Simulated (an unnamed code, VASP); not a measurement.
## Two plane-wave programs on TaF3

```
Ta F
1.0
     3.90120    0.00000    0.00000
     0.00000    3.90120    0.00000
     0.00000    0.00000    3.90120
Ta F
1 3
Direct
  0.99831 0.00017 0.00067
  0.51031 0.00101 0.00121
  0.99470 0.49428 0.99233
  0.01111 0.00311 0.50008
```

Alike in both runs: task single point; functional PBE; k mesh 3 × 3 × 3; no spin polarisation.

|  | VASP | unnamed code |
| --- | --- | --- |
| version | VASP 6.6.1 | unnamed code |
| potentials or method | VASP PAW PBE potentials, release 64 (Ta_pv, F) | plane waves, PAW |
| plane-wave cutoff (eV) | 600 | 420 |
| occupations | fermi-dirac, width 0.1 eV | fermi-dirac |
| valence electrons in the cell | 32 | 34 |

|  | VASP | unnamed code | unnamed code less VASP |
| --- | --- | --- | --- |
| rms of the force components (eV/Å) | 0.800 | 0.765 | -0.0347 |

Atom by atom the forces differ by 0.035 eV/Å (rms over components). VASP's potentials hold 32 valence electrons a cell and the unnamed code's 34, so a difference there can come from the potentials and not from the codes.

The k mesh is coarse, so the values compare programs but aren't converged. Spin-orbit coupling is off throughout.
